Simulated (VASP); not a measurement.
# Ca in VASP: single point with PBEsol

Aim: the single point of Ca with PBEsol.

Everything below comes from runs of VASP 6.6.1. Logs are shortened: lines on timing, memory, paths and dates and some standing lists are left out, and cuts for length are marked.

### Step 1. The cell of the first run

The cell holds a sublattice, 1 atom: a = 5.752 Å, b = 5.752 Å, c = 5.752 Å, α = 60.00°, β = 60.00°, γ = 60.00°.

### Step 2. Single point, PBEsol

Contents of INCAR:

```
SYSTEM = Ca
PREC = Accurate
ENCUT = 400
EDIFF = 1E-6
ISMEAR = 0
SIGMA = 0.1
LREAL = .False.
LASPH = .True.
NELM = 120
ALGO = Normal
ISIF = 2
LWAVE = .False.
LCHARG = .True.
GGA = PS
LELF = .True.
LVHAR = .True.
NBANDS = 11
GGA_COMPAT = .False.
```

Contents of KPOINTS:

```
Automatic mesh
0
Gamma
  8 8 8
  0 0 0
```

Contents of POSCAR:

```
Ca
1.0
    0.0000000000      4.0675894900      4.0675894900
    4.0675894900      0.0000000000      4.0675894900
    4.0675894900      4.0675894900      0.0000000000
Ca
1
Direct
    0.2500000000      0.2500000000      0.2500000000
```

Potentials or basis: VASP PAW PBE potentials, release 64 (Ca_sv).

Started as:

```
$ cat potpaw_PBE.64/Ca_sv/POTCAR > POTCAR
$ mpirun -np 1 vasp_std > vasp.out
```

OUTCAR:

```text
SYSTEM = Ca
   PREC = Accurate
   ENCUT = 400
   EDIFF = 1E-6
   ISMEAR = 0
   LREAL = .False.
   LASPH = .True.
   NELM = 120
   ISIF = 2
   GGA = PS

 ion  position               nearest neighbor table
   1  0.250  0.250  0.250-

  LATTYP: Found a face centered cubic cell.
 ALAT       =     8.1351789800

  Lattice vectors:

 A1 = (   0.0000000000,   4.0675894900,   4.0675894900)
 A2 = (   4.0675894900,   0.0000000000,   4.0675894900)
 A3 = (   4.0675894900,   4.0675894900,   0.0000000000)

Analysis of symmetry for initial positions (statically):
=====================================================================
 Subroutine PRICEL returns:
 Original cell was already a primitive cell.

 Routine SETGRP: Setting up the symmetry group for a
 face centered cubic supercell.

 Subroutine GETGRP returns: Found 48 space group operations
 (whereof 24 operations were pure point group operations)
 out of a pool of 48 trial point group operations.

The static configuration has the point symmetry T_d .
 The point group associated with its full space group is O_h .

Analysis of symmetry for dynamics (positions and initial velocities):
=====================================================================
 Subroutine PRICEL returns:
 Original cell was already a primitive cell.

 Routine SETGRP: Setting up the symmetry group for a
 face centered cubic supercell.

 Subroutine GETGRP returns: Found 48 space group operations
 (whereof 24 operations were pure point group operations)
 out of a pool of 48 trial point group operations.

The dynamic configuration has the point symmetry T_d .
 The point group associated with its full space group is O_h .

 Subroutine INISYM returns: Found 48 space group operations
 (whereof 24 operations are pure point group operations),
 and found     1 'primitive' translations

----------------------------------------------------------------------------------------

                                     Primitive cell

  volume of cell :     134.5988

  direct lattice vectors                    reciprocal lattice vectors
     0.000000000  4.067589490  4.067589490    -0.122922926  0.122922926  0.122922926
     4.067589490  0.000000000  4.067589490     0.122922926 -0.122922926  0.122922926
     4.067589490  4.067589490  0.000000000     0.122922926  0.122922926 -0.122922926

  length of vectors
     5.752440223  5.752440223  5.752440223     0.212908752  0.212908752  0.212908752

  position of ions in fractional coordinates (direct lattice)
     0.250000000  0.250000000  0.250000000

  ion indices of the primitive-cell ions
   primitive index   ion index
                 1           1

----------------------------------------------------------------------------------------

 KPOINTS: Automatic mesh

Automatic generation of k-mesh.
 Grid dimensions read from file:
 generate k-points for:    8    8    8

 Generating k-lattice:

  Cartesian coordinates                     Fractional coordinates (reciprocal lattice)
    -0.015365366  0.015365366  0.015365366     0.125000000  0.000000000  0.000000000
     0.015365366 -0.015365366  0.015365366     0.000000000  0.125000000  0.000000000
     0.015365366  0.015365366 -0.015365366     0.000000000  0.000000000  0.125000000

  Length of vectors
     0.026613594  0.026613594  0.026613594

  Shift w.r.t. Gamma in fractional coordinates (k-lattice)
     0.000000000  0.000000000  0.000000000

 Subroutine IBZKPT returns following result:
 ===========================================

 Found     29 irreducible k-points:

 Following reciprocal coordinates:
            Coordinates               Weight
  0.000000  0.000000  0.000000      1.000000
  0.125000  0.000000  0.000000      8.000000
  0.250000  0.000000  0.000000      8.000000
  0.375000  0.000000  0.000000      8.000000
  0.500000  0.000000  0.000000      4.000000
  0.125000  0.125000  0.000000      6.000000
[... 16 lines left out ...]
  0.500000  0.250000  0.125000     48.000000
 -0.375000  0.250000  0.125000     24.000000
 [... further k-points ...]
   k-points           NKPTS =     29   k-points in BZ     NKDIM =     29   number of bands    NBANDS=     11
   number of dos      NEDOS =    301   number of ions     NIONS =      1
   total plane-waves  NPLWV =  64000
   dimension x,y,z NGX =    40 NGY =   40 NGZ =   40
   dimension x,y,z NGXF=    80 NGYF=   80 NGZF=   80
   ions per type =               1
   NGX,Y,Z   is equivalent  to a cutoff of  11.56, 11.56, 11.56 a.u.
   NGXF,Y,Z  is equivalent  to a cutoff of  23.12, 23.12, 23.12 a.u.
 SYSTEM =  Ca
   PREC   = accura    normal or accurate (medium, high low for compatibility)
   ISTART =      0    job   : 0-new  1-cont  2-samecut
   ICHARG =      2    charge: 1-file 2-atom 10-const
   ISPIN  =      1    spin polarized calculation?
   LNONCOLLINEAR =      F non collinear calculations
   LSORBIT =      F    spin-orbit coupling
   LASPH  =      T    aspherical Exc in radial PAW
   ENCUT  =  400.0 eV  29.40 Ry    5.42 a.u.   9.38  9.38  9.38*2*pi/ulx,y,z
   NELM   =    120;   NELMIN=  2; NELMDL= -5     # of ELM steps
   EDIFF  = 0.1E-05   stopping-criterion for ELM
   LREAL  =      F    real-space projection
   EDIFFG = 0.1E-04   stopping-criterion for IOM
   NSW    =      0    number of steps for IOM
   IBRION =     -1    ionic relax: 0-MD 1-quasi-New 2-CG
   NFREE  =      0    steps in history (QN), initial steepest desc. (CG)
   ISIF   =      2    stress and relaxation
   ISYM   =      2    0-nonsym 1-usesym 2-fastsym
   POTIM  = 0.5000    time-step for ionic-motion
   TEBEG  =    0.0;   TEEND  =   0.0 temperature during run
   PSTRESS=    0.0 pullay stress
   NELECT =      10.0000    total number of electrons
   NUPDOWN=      -1.0000    fix difference up-down
   EMIN   =  10.00;   EMAX   =-10.00  energy-range for DOS
   EFERMI =   0.00;   METHOD = LEGACY
   ISMEAR =     0;   SIGMA  =   0.10  broadening in eV -4-tet -1-fermi 0-gaus
   EFERMI_NEDOS =   21; number of points for ismear=-14 and -15
   IALGO  =     38    algorithm
   IMIX   =      4    mixing-type and parameters
     AMIX     =   0.40;   BMIX     =  1.00
     AMIX_MAG =   1.60;   BMIX_MAG =  1.00
  volume/ion in A,a.u.               =     134.60       908.32
  Fermi-wavevector in a.u.,A,eV,Ry     =   0.688221  1.300548  6.444368  0.473648
  Thomas-Fermi vector in A             =   1.768959
   LORBIT       =      0    0 simple, 1 ext, 2 COOP (PROOUT), +10 PAW based schemes
   GGA     = PS    functional components
   LHFCALC =     F    Hartree Fock is set to
   AEXX    =    0.0000 exact exchange contribution
   IVDW    =     0    specifies the selected vdW correction
   LEPSILON=     F    determine dielectric tensor
   LRPA    =     F    only Hartree local field effects (RPA)
 non-spin polarized calculation
 Gauss-broadening in eV      SIGMA  =   0.10
  energy-cutoff  :      400.00
  volume of cell :      134.60
 maximum number of plane-waves:      2468
 NGX is ok and might be reduce to    40

 number of electron      10.0000000 magnetization

 number of electron       9.9999999 magnetization

 Free energy of the ion-electron system (eV)
  ---------------------------------------------------
  ext. energy  EPLUGINS =         0.00000000
  ---------------------------------------------------
  free energy    TOTEN  =        -0.55069055 eV

  energy without entropy =       -0.54862058  energy(sigma->0) =       -0.54965557

 E-fermi :  -1.0149     XC(G=0):  -4.8575

 val. band max:       -1.2072809747   @ k =  -0.3750   0.5000   0.1250
 cond. band min:      -1.0088346639   @ k =  -0.2500   0.5000   0.2500
 fundamental gap:      0.1984463108
 Fermi energy:        -1.0148887713

 k-point     1 :       0.0000    0.0000    0.0000
  band No.  band energies     occupation
      1     -45.0576      2.00000
      2     -26.0473      2.00000
      3     -26.0473      2.00000
      4     -26.0473      2.00000
      5      -3.1986      2.00000
      6      -0.0840      0.00000
      7      -0.0840      0.00000
      8      -0.0840      0.00000
      9       0.1277      0.00000
     10       0.1277      0.00000
     11       3.2299      0.00000

 k-point     2 :       0.1250    0.0000    0.0000
  band No.  band energies     occupation
      1     -45.0576      2.00000
      2     -26.0474      2.00000
      3     -26.0474      2.00000
      4     -26.0474      2.00000
      5      -3.0906      2.00000
      6      -0.1328      0.00000
      7      -0.0632      0.00000
      8      -0.0632      0.00000
      9       0.1189      0.00000
     10       0.1189      0.00000
     11       2.4227      0.00000

 k-point     3 :       0.2500    0.0000    0.0000
  band No.  band energies     occupation
      1     -45.0576      2.00000
      2     -26.0477      2.00000
      3     -26.0474      2.00000
      4     -26.0474      2.00000
      5      -2.7735      2.00000
      6      -0.2811      0.00000
      7      -0.0487      0.00000
      8      -0.0487      0.00000
      9       0.1425      0.00000
     10       0.1425      0.00000
     11       1.2450      0.00000

 k-point     4 :       0.3750    0.0000    0.0000
  band No.  band energies     occupation
      1     -45.0576      2.00000
      2     -26.0480      2.00000
      3     -26.0474      2.00000
      4     -26.0474      2.00000
      5      -2.2856      2.00000
      6      -0.6185      0.00000
      7      -0.0777      0.00000
      8      -0.0777      0.00000
      9       0.2246      0.00000
     10       0.2246      0.00000
     11       0.4187      0.00000

 k-point     5 :       0.5000    0.0000    0.0000
  band No.  band energies     occupation
      1     -45.0576      2.00000
      2     -26.0481      2.00000
      3     -26.0475      2.00000
      4     -26.0475      2.00000
      5      -1.8997      2.00000
      6      -1.0060      0.90003
      7      -0.0946      0.00000
      8      -0.0946      0.00000
      9       0.1867      0.00000
     10       0.2691      0.00000
     11       0.2691      0.00000
[... 211 lines left out ...]
 k-point    21 :       0.5000    0.5000    0.0000
  band No.  band energies     occupation
      1     -45.0576      2.00000
      2     -26.0480      2.00000
      3     -26.0476      2.00000
      4     -26.0476      2.00000
      5      -1.3227      1.99999
      6      -0.6519      0.00000
      7      -0.4570      0.00000
      8      -0.0036      0.00000
      9       0.2644      0.00000
     10       0.3046      0.00000
     11       0.3046      0.00000

 k-point    22 :       0.3750    0.2500    0.1250
  band No.  band energies     occupation
      1     -45.0576      2.00000
      2     -26.0478      2.00000
      3     -26.0475      2.00000
      4     -26.0475      2.00000
      5      -2.4934      2.00000
      6      -0.3227      0.00000
      7      -0.1339      0.00000
      8       0.0467      0.00000
      9       0.0670      0.00000
     10       0.2344      0.00000
     11       1.0888      0.00000

 k-point    23 :       0.5000    0.2500    0.1250
  band No.  band energies     occupation
      1     -45.0576      2.00000
      2     -26.0479      2.00000
      3     -26.0476      2.00000
      4     -26.0475      2.00000
      5      -2.0086      2.00000
      6      -0.5284      0.00000
      7      -0.2277      0.00000
      8       0.0128      0.00000
      9       0.1803      0.00000
     10       0.2146      0.00000
     11       0.4763      0.00000

 k-point    24 :      -0.3750    0.2500    0.1250
  band No.  band energies     occupation
      1     -45.0576      2.00000
      2     -26.0480      2.00000
      3     -26.0477      2.00000
      4     -26.0475      2.00000
      5      -1.6097      2.00000
      6      -0.8688      0.03886
      7      -0.2359      0.00000
      8      -0.0412      0.00000
      9       0.0649      0.00000
     10       0.2666      0.00000
     11       0.3938      0.00000

 [... further k-points ...]
[... 5 lines left out ...]
  --------------------------------------------------------------------------------------
  -------------------------------------------------------------------------------------
  Total       -1.2612549     -1.2612549     -1.2612549      0.0000000     -0.0000000      0.0000000
  in kB      -15.0131602    -15.0131602    -15.0131602      0.0000000     -0.0000000      0.0000000
  external PRESSURE =     -15.0131602 kB  Pullay stress =       0.0000000 kB

 VOLUME and BASIS-vectors are now :
 -----------------------------------------------------------------------------
  energy-cutoff  :      400.00
  volume of cell :      134.60
      direct lattice vectors                 reciprocal lattice vectors
     0.000000000  4.067589490  4.067589490    -0.122922926  0.122922926  0.122922926
     4.067589490  0.000000000  4.067589490     0.122922926 -0.122922926  0.122922926
     4.067589490  4.067589490  0.000000000     0.122922926  0.122922926 -0.122922926

 POSITION                                       TOTAL-FORCE (eV/Angst)
 -----------------------------------------------------------------------------------
      2.03379      2.03379      2.03379        -0.000000     -0.000000      0.000000
 -----------------------------------------------------------------------------------
    total drift:                                0.000000     -0.000000      0.000000

  FREE ENERGIE OF THE ION-ELECTRON SYSTEM (eV)
  ---------------------------------------------------
  free  energy   TOTEN  =        -0.5506905498 eV

  energy  without entropy=       -0.5486205829  energy(sigma->0) =       -0.54965557
```

Wall time 39 s (1 thread of Intel Xeon 8259CL, shared host); peak memory 0.23 GiB.

What came out:

```yaml
Free_energy: -0.5507 eV
Pressure: -1.5 GPa
Band_gap_on_the_k_mesh: zero (filled and empty bands touch)
```

Levels at points of the mesh, in eV from the Fermi level:
```
           k point  band 3  band 4  band 5  band 6  band 7  band 8
(0.00, 0.00, 0.00)  -25.03  -25.03   -2.18    0.93    0.93    0.93
(0.50, 0.00, 0.00)  -25.03  -25.03   -0.88    0.01    0.92    0.92
(0.50, 0.50, 0.00)  -25.03  -25.03   -0.31    0.36    0.56    1.01
```

Caveat: the PAW data sets were made with another functional, which shifts forces and pressure a little.

The gap in the log of VASP goes by the Fermi energy; the results here count the filled bands.